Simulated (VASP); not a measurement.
The system is CuO.

```
Cu O
1.0
     1.99097   -2.15355    0.00000
     1.99097    2.15355    0.00000
     0.00000    0.00000    5.15593
Cu O
2 2
Cartesian
  0.9955 -1.0768 0.0000
  0.9955 1.0768 2.5780
  1.9910 0.0000 1.2890
  1.9910 0.0000 3.8669
```

* Program: VASP 6.6.1
* Task: relaxation of cell and atoms
* Functional: PBEsol
* Potentials or basis: VASP PAW PBE potentials, release 64 (Cu, O)
* Cutoff: 600 eV
* k mesh: 9 × 9 × 5
* Occupations: fermi-dirac, width 0.05 eV
* Spin: no spin polarisation
* Hubbard terms: Cu d U = 6.0 eV

At the start: pressure -9.0 GPa; volume 11.05 Å³/atom.

**Question.** Where does the relaxation end?

**Answer.** Over 7 steps the energy falls by 20.3 meV/atom and the volume is 10.36 Å³/atom (-6.3 %); space group Cccm (No. 66, to 0.1 Å) before and after.

The path:
| step | energy change (eV) | largest force (eV/Å) | pressure (GPa) | volume (Å³) |
| --- | --- | --- | --- | --- |
| 1 | 0.0000 | 0.0000 | -8.99 | 44.21 |
| 2 | -0.0560 | 0.0000 | 5.54 | 40.36 |
| 3 | -0.0786 | 0.0000 | -0.14 | 41.63 |
| 4 | -0.0801 | 0.0000 | -0.12 | 41.56 |
| 5 | -0.0810 | 0.0000 | -0.04 | 41.45 |
| 6 | -0.0810 | 0.0000 | 0.05 | 41.43 |
| 7 | -0.0810 | 0.0000 | 0.01 | 41.44 |

Final structure:
```yaml
crystal:
  lattice:
    - [1.94872, -2.09666, 0.00000]
    - [1.94872, 2.09666, 0.00000]
    - [0.00000, 0.00000, 5.07095]
  atoms:
    - { symbol: Cu, position: [0.50000, 0.00000, 0.00000] }
    - { symbol: Cu, position: [0.00000, 0.50000, 0.50000] }
    - { symbol: O, position: [0.50000, 0.50000, 0.25000] }
    - { symbol: O, position: [0.50000, 0.50000, 0.75000] }
```

Caveat: the PAW data sets were made with another functional, which shifts forces and pressure a little; U without spin polarisation on a metal has little footing.

Timing: the PBEsol+U cell relaxation behind this (4 atoms in its input) took 2.3 min of wall time on one MPI rank of Intel Xeon 6975P-C (Granite Rapids). Launch command: `mpirun -np 1 vasp_std > vasp.out`. The host was shared, so the time is rough.
